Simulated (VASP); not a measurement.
The system is Tl2I.

```
CELL_PARAMETERS angstrom
6.92660 0.00000 0.00000
0.00000 6.92660 0.00000
0.00000 0.00000 4.46143
ATOMIC_POSITIONS crystal
Tl 0.30600 0.30600 0.00000
Tl 0.19400 0.80600 0.50000
Tl 0.69400 0.69400 0.00000
Tl 0.80600 0.19400 0.50000
I 0.00000 0.00000 0.00000
I 0.50000 0.50000 0.50000
```

```yaml
Program: VASP 6.6.1
Task: relaxation of cell and atoms
Functional: PBE
Potentials_or_basis: VASP PAW PBE potentials, release 64 (Tl_d, I)
Cutoff: 600 eV
k_mesh: 4 × 4 × 4
Occupations: gaussian, width 0.1 eV
Spin: no spin polarisation
```

At the start: pressure 12.7 GPa; volume 35.67 Å³/atom.

**Question.** How do energy, volume and symmetry change on relaxing?

**Answer.** Over 23 steps the energy falls by 567.1 meV/atom and the volume is 50.78 Å³/atom (+42.3 %); space group P4_2/mnm (No. 136, to 0.1 Å) before and after.

Step by step:
| step | energy change (eV) | largest force (eV/Å) | pressure (GPa) | volume (Å³) |
| --- | --- | --- | --- | --- |
| 1 | 0.0000 | 0.8250 | 12.67 | 214.05 |
| 2 | -3.0377 | 0.1247 | 0.52 | 313.77 |
| 3 | -3.0556 | 0.1112 | 0.24 | 321.03 |
| 4 | -3.0563 | 0.0893 | -0.23 | 335.88 |
| 5 | -3.0615 | 0.0990 | -0.02 | 328.65 |
| 6 | -3.0609 | 0.1031 | 0.06 | 326.03 |
| 7 | -3.0637 | 0.1004 | 0.07 | 325.96 |
| 8 | -3.0722 | 0.0929 | 0.08 | 325.72 |
| 9 | -3.0897 | 0.0761 | 0.09 | 325.18 |
| 10 | -3.1253 | 0.0376 | 0.11 | 323.81 |
| 11 | -3.1979 | 0.0498 | 0.08 | 319.90 |
| 12 | -3.3007 | 0.2486 | 0.06 | 307.14 |
| 13 | -3.2925 | 0.2045 | 0.04 | 310.87 |
| 14 | -3.2992 | 0.2270 | 0.05 | 309.03 |
| 15 | -3.3048 | 0.2270 | 0.02 | 309.02 |
| 16 | -3.3160 | 0.2278 | -0.06 | 308.92 |
| 17 | -3.3084 | 0.2278 | -0.16 | 308.23 |
| 18 | -3.3179 | 0.2288 | -0.09 | 308.79 |
| 19 | -3.3239 | 0.2216 | -0.08 | 308.27 |
| 20 | -3.3404 | 0.1989 | -0.05 | 306.74 |
| 21 | -3.3670 | 0.1522 | 0.05 | 303.68 |
| 22 | -3.3918 | 0.0455 | 0.32 | 297.61 |
| 23 | -3.4024 | 0.0272 | 0.01 | 304.66 |

Final structure:
```
Tl I
1.0
     8.83007    0.00000    0.00000
     0.00000    8.83007    0.00000
     0.00000    0.00000    3.90742
Tl I
4 2
Cartesian
  2.4170 2.4170 0.0000
  1.9980 6.8321 1.9537
  6.4130 6.4130 3.9074
  6.8321 1.9980 1.9537
  0.0000 0.0000 0.0000
  4.4150 4.4150 1.9537
```

Caveat: the volume moved by over 15 % at a fixed basis, so the end points are rough.

Time and hardware: the PBE cell relaxation behind this (6 atoms in its input) took 44 min of wall time on one MPI rank of AMD EPYC 7R13 (Zen 3). The command was `mpirun -np 1 vasp_std > vasp.out`. The host was shared with other jobs, which can slow a run.
